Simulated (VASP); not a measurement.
Here is a VASP 6.6.1 calculation.

File INCAR:

```
SYSTEM = CrRu3
PREC = Accurate
ENCUT = 500
EDIFF = 1E-6
ISMEAR = -1
SIGMA = 0.15
LREAL = .FALSE.
LASPH = .TRUE.
NELM = 120
ALGO = Normal
ISIF = 2
LWAVE = .FALSE.
LCHARG = .FALSE.
GGA = PE
NBANDS = 35
GGA_COMPAT = .FALSE.
```

KPOINTS

```
regular mesh
0
G
  5 5 5
  0 0 0
```

The input POSCAR:

```
CrRu3
1.0
    3.8111740000      0.0000000000      0.0000000000
    0.0000000000      3.8111740000      0.0000000000
    0.0000000000      0.0000000000      3.8111740000
Ru Cr
3 1
Direct
    0.0000000000      0.5000000000      0.5000000000
    0.5000000000      0.0000000000      0.5000000000
    0.5000000000      0.5000000000      0.0000000000
    0.0000000000      0.0000000000      0.0000000000
```

Potentials or basis: VASP PAW PBE potentials, release 64 (Ru_pv, Cr_pv).

Command:

```bash
$ cat potpaw_PBE.64/Ru_pv/POTCAR potpaw_PBE.64/Cr_pv/POTCAR > POTCAR
$ mpirun -np 1 vasp_std > vasp.out
```

(1) Predict the pressure.

(2) What does it give for the band gap on the k mesh?

Results:

(1) -8.5 GPa.

(2) zero (bands 27 and 28 overlap by 2.56 eV).

Caveat: the cell stands under tension; the run has no spin polarisation.

Timing: the PBE single point behind this (4 atoms in its input) took 14 s on one MPI rank of Intel Xeon Platinum 8559C (Emerald Rapids). The host was shared with other jobs, which can slow a run.
